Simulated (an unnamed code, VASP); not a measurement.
NiO2 in VASP and in the unnamed code

INCAR

```
SYSTEM = NiO2
PREC = Accurate
ENCUT = 600
EDIFF = 1E-6
ISMEAR = 0
SIGMA = 0.05
LREAL = .False.
LASPH = .True.
NELM = 200
ALGO = Normal
ISIF = 2
LWAVE = .False.
LCHARG = .True.
ISPIN = 2
MAGMOM = 1 0 0
LORBIT = 11
LMAXMIX = 4
GGA = CA
LELF = .True.
LVHAR = .True.
NBANDS = 22
GGA_COMPAT = .False.
```

The input KPOINTS:

```
regular mesh
0
Gamma
  13 13 7
  0 0 0
```

File POSCAR:

```
NiO2
1.0
    2.7987818650      0.0000000000      0.0000000000
   -1.3993909325      2.4238161948      0.0000000000
    0.0000000000      0.0000000000      4.6182730000
Ni O
1 2
Direct
    0.0000000000      0.0000000000      0.5000000000
    0.3333333333      0.6666666667      0.2939610000
    0.6666666667      0.3333333333      0.7038736884
```

Input for the unnamed code:

```yaml
crystal:
  lattice:
    - [2.798781865, 0.0, 0.0]
    - [-1.3993909325, 2.4238161948, 0.0]
    - [0.0, 0.0, 4.618273]
  atoms:
    - { symbol: Ni, position: [0.0, 0.0, 0.5], spin: 1.0 }
    - { symbol: O, position: [0.3333333333, 0.6666666667, 0.293961] }
    - { symbol: O, position: [0.6666666667, 0.3333333333, 0.7038736884] }
magnetization:
  spin_polarized: true
hamiltonian:
  xc: lda
  pseudopotentials: { kind: paw }
kpoints:
  mp_grid: { grid: [13, 13, 7] }
scf:
  occupations: { method: gaussian, width: 0.05 }
  convergence: { dr2_threshold: 1.0e-11 }
basis:
  ecutwfc: 600
output:
  forces: true
```

Alike in both runs: task single point; functional LDA; k mesh 13 × 13 × 7; occupations gaussian, width 0.05 eV; collinear spin.

```csv
,VASP,unnamed code
version,VASP 6.6.1,unnamed code
potentials or method,"VASP PAW LDA potentials, release 64 (Ni, O), cutoff 600 eV","scalar-relativistic, plane waves, PAW"
valence electrons in the cell,22,30
```

|  | VASP | unnamed code | unnamed code less VASP |
| --- | --- | --- | --- |
| rms of the force components (eV/Å) | 0.342 | 0.377 | +0.0354 |
| net moment per atom (μB) | 0.00 | 0.00 | 0.000 |

LDA's correlation is that of Perdew and Zunger in VASP and of Perdew and Wang (1992) in the unnamed code. Atom by atom the forces differ by 0.036 eV/Å (rms over components). VASP's potentials hold 22 valence electrons a cell and the unnamed code's 30, so a difference there can come from the potentials and not from the codes. The unnamed code's warnings: seeded moment not kept.

Cost of the runs:

- unnamed code: 23 s of wall time on 2 threads of an Arm Neoverse V1, started by `dft run input.yaml --threads 2 --pin off --max-ram 6144MiB --backend cpu --events-out ev --progress --plain --runs-dir out`.

Each run was timed once on a host shared with other jobs, which can slow it. A run may also have computed things that aren't shown. The unnamed code was a development build.
